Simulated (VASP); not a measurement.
Se: single point with revPBE+D3(BJ)

The system is Se.

```
Se
1.0
     2.91312    0.00000    0.00000
    -0.97104    2.74652    0.00000
    -0.97104   -1.37326    2.37855
Se
1
Direct
  0.00000 0.00000 0.00000
```

This isn't the form of Se at room conditions, which is trigonal, of chains.

* Program: VASP 6.6.1
* Task: single point
* Functional: revPBE
* Dispersion: D3(BJ)
* Potentials or basis: VASP PAW PBE potentials, release 64 (Se)
* Cutoff: 500 eV
* k mesh: 19 × 19 × 19
* Occupations: methfessel-paxton, width 0.05 eV
* Spin: no spin polarisation
* Dipole correction: no
* Further INCAR settings: ALGO = Normal; EDIFF = 1e-06; NBANDS = 9

- Pressure: 0.0 GPa
- Band gap on the k mesh: zero (bands 3 and 4 overlap by 6.77 eV)
- Dispersion energy per atom: -0.894 eV

Levels at points of the mesh, in eV from the Fermi level:
```csv
k point,band 1,band 2,band 3,band 4,band 5,band 6,band 7
"(0.00, 0.00, 0.00)",-16.74,3.31,3.31,3.31,12.09,12.50,12.50
```

Wall time 76 s on 1 thread of Intel Xeon 8259CL (shared host), peak memory 0.14 GiB.

Caveat: the PAW data sets were made with another functional, which shifts forces and pressure a little.
